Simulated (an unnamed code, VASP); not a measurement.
# Ta: VASP beside the unnamed code

The input INCAR:

```
PREC = Accurate ; ENCUT = 600
EDIFF = 1E-7 ; ISMEAR = -1
SIGMA = 0.03 ; LREAL = False
LASPH = True ; NELM = 100
ALGO = Normal ; ISIF = 3
LWAVE = False ; LCHARG = False
GGA = PE ; IBRION = 2
NSW = 100 ; EDIFFG = -0.005
```

File KPOINTS:

```
regular mesh
0
Gamma
  13 13 7
```

POSCAR

```
Ta
1.0
    2.8389951296      0.0000000000      0.0000000000
   -1.4194975648      2.4586419035      0.0000000000
    0.0000000000      0.0000000000      4.5991721100
Ta
2
Direct
    0.3333333333      0.6666666667      0.2500000000
    0.6666666667      0.3333333333      0.7500000000
```

Input for the unnamed code:

```yaml
crystal:
  lattice:
    - [2.8389951296, 0.0, 0.0]
    - [-1.4194975648, 2.4586419035, 0.0]
    - [0.0, 0.0, 4.59917211]
  atoms:
    - { symbol: Ta, position: [0.3333333333, 0.6666666667, 0.25] }
    - { symbol: Ta, position: [0.6666666667, 0.3333333333, 0.75] }
kpoints:
  mp_grid: { grid: [13, 13, 7] }
scf:
  occupations: { method: fermi_dirac, width: 0.03 }
hamiltonian:
  xc: pbe
  pseudopotentials: { kind: paw }
output:
  forces: true
  stress: true
relax:
  f_tol: 0.005
  max_steps: 80
  cell: {}
```

Alike in both runs: task relaxation of cell and atoms; functional PBE; k mesh 13 × 13 × 7; occupations fermi-dirac, width 0.03 eV; no spin polarisation.

```csv
,VASP,unnamed code
version,VASP 6.6.1,unnamed code
potentials or method,"VASP PAW PBE potentials, release 64 (Ta_pv)","PAW with the unnamed code's default frozen-core files, scalar-relativistic"
plane-wave cutoff (eV),600,420
valence electrons in the cell,22,26
```

```tsv
	VASP	unnamed code	unnamed code less VASP
relaxed volume (Å³/atom)	18.74	18.74	-0.006
relaxed cell length with the largest relative difference (Å)	2.904	2.904	-0.0003
```

VASP's potentials hold 22 valence electrons a cell and the unnamed code's 26, so a difference there can come from the potentials and not from the codes.

Spin-orbit coupling is off throughout. Noted on VASP's run: the volume moved by over 15 %.
